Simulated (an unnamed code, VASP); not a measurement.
GaCoC4N4: VASP beside the unnamed code

```xyz
10
Lattice="5.7098 0.0000 0.0000 0.0000 5.7098 0.0000 0.0000 0.0000 5.7098" Properties=species:S:1:pos:R:3 pbc="T T T"
Ga    2.8549    2.8549    2.8549
Co    0.0000    0.0000    0.0000
C     1.0870    1.0870    1.0870
C     1.0870    4.6228    4.6228
C     4.6228    1.0870    4.6228
C     4.6228    4.6228    1.0870
N     1.7672    1.7672    1.7672
N     1.7672    3.9426    3.9426
N     3.9426    1.7672    3.9426
N     3.9426    3.9426    1.7672
```

Alike in both runs: functional PBE; k mesh 4 × 4 × 4; occupations gaussian, width 0.1 eV; collinear spin.

The unnamed code relaxed the structure, and its values are those at the end. VASP's run is a single point on that final structure, the one shown.

```csv
,VASP,unnamed code
version,VASP 6.6.1,unnamed code
potentials or method,"VASP PAW PBE potentials, release 64 (Ga_d, Co_sv, C, N)","scalar-relativistic, plane waves, PAW"
plane-wave cutoff (eV),700,420
valence electrons in the cell,66,66
```

The unnamed code gave:

* gap on the k mesh at the Fermi level (eV): none
* pressure (GPa): -0.2
* rms of the force components (eV/Å): 0.014
* net moment per atom (μB): 0.20
* size of the moment on the site where the two differ most (μB): 1.38

Q: What did VASP give for the same quantities?

A: gap on the k mesh at the Fermi level (eV): none; pressure (GPa): -0.1; rms of the force components (eV/Å): 0.179; net moment per atom (μB): 0.20; size of the moment on the site where the two differ most (μB): 1.48.

Site moments also hang on the region over which each program counts them. A gap of «none» marks a metal or a gap that the smearing closes. One of these differences is far larger than is usual between the two programs; its cause wasn't traced.

Noted on VASP's run: the standard files for N, O and F lose accuracy on very short bonds.

Time and hardware:

|  | VASP | unnamed code |
| --- | --- | --- |
| wall time | not given | 91 s |
| run on | 1 core | 1 thread |
| processor | AMD EPYC 7R13 (Zen 3) | AMD EPYC 7B13 (Zen 3) |
| launch command | `mpirun -np 1 vasp_std > vasp.out` | `dft run input.yaml --threads 1 --pin off --max-ram 2560MiB --backend cpu --events-out ev --progress --plain --runs-dir out` |

Each time is that of a single run on a host shared with other jobs, which can slow it. The unnamed code's time covers its whole relaxation, of 5 steps. The unnamed code was a development build.
